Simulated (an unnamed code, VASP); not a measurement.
# Two plane-wave programs on Ru

POSCAR

```
Ru
1.0
    0.0000000000      2.7427650257      2.7427650257
    2.7427650257      0.0000000000      2.7427650257
    2.7427650257      2.7427650257      0.0000000000
Ru
2
Direct
    0.1250000000      0.1250000000      0.1250000000
    0.8750000000      0.8750000000      0.8750000000
```

Contents of INCAR.step1:

```
  ALGO = Normal
  EDIFF = 1E-4
  ENCUT = 520
  GGA = PE
  ISMEAR = -1
  LASPH = True
  LCHARG = False
  LREAL = False
  LWAVE = True
  NBANDS = 21
  NELM = 80
  PREC = Accurate
  SIGMA = 0.1
```

The input INCAR.step2:

```
  ALGO = Normal
  EDIFF = 1E-6
  ENCUT = 520
  ISIF = 2
  ISMEAR = -1
  ISTART = 1
  LASPH = True
  LCHARG = False
  LMIXTAU = True
  LREAL = False
  LWAVE = False
  METAGGA = R2SCAN
  NBANDS = 21
  NELM = 80
  PREC = Accurate
  SIGMA = 0.1
```

Contents of KPOINTS:

```
k-points
0
Gamma
  11 11 11
```

Input for the unnamed code:

```yaml
crystal:
  lattice:
    - [0.0, 2.7427650257, 2.7427650257]
    - [2.7427650257, 0.0, 2.7427650257]
    - [2.7427650257, 2.7427650257, 0.0]
  atoms:
    - { symbol: Ru, position: [0.125, 0.125, 0.125] }
    - { symbol: Ru, position: [0.875, 0.875, 0.875] }
hamiltonian:
  xc: r2scan
  pseudopotentials:
    kind: paw
    paw:
      Ru: "pseudopotentials/Ru.paw"
basis:
  ecutwfc: 500
  fft_grid_basis: typed
kpoints:
  mp_grid: { grid: [11, 11, 11], shift: [0, 0, 0] }
magnetization:
  spin_polarized: false
scf:
  occupations: { method: fermi_dirac, width: 0.1 }
  lower_state_search: "off"
output:
  stress: true
```

Alike in both runs: task single point; functional r2SCAN; k mesh 11 × 11 × 11; occupations fermi-dirac, width 0.1 eV; no spin polarisation.

|  | VASP | unnamed code |
| --- | --- | --- |
| version | VASP 6.6.1 | unnamed code |
| potentials or method | VASP PAW PBE potentials, release 64 (Ru_pv) | plane waves (500 eV) with PAW, scalar-relativistic |
| plane-wave cutoff (eV) | 520 | 500 |
| valence electrons in the cell | 28 | 32 |

The unnamed code gave:

```
pressure (GPa) : -6.3
```

Estimate VASP's values.

pressure (GPa): -5.7.

VASP's potentials were made for PBE, not for r2SCAN. The functional is the same, so the differences come from potentials, cutoffs and numerics. VASP's potentials hold 28 valence electrons a cell and the unnamed code's 32, so a difference there can come from the potentials and not from the codes.

Cost of the runs:

|  | unnamed code | VASP |
| --- | --- | --- |
| wall time | 5.9 s | not given |
| run on | 1 thread | 1 core |
| processor | Intel Xeon Platinum 8259CL (Skylake/Cascade Lake) | AMD EPYC 9R45 (Zen 5) |
| launch command | `dft run input.yaml --threads 1 --pin off --max-ram 3584MiB --backend cpu --events-out ev --progress --plain --runs-dir out` | `mpirun -np 1 vasp_std > vasp.out` |

Each run was timed once on a host shared with other jobs, which can slow it. A time includes anything else that the run computed. The unnamed code was a development build. These times show the scale of the cost.
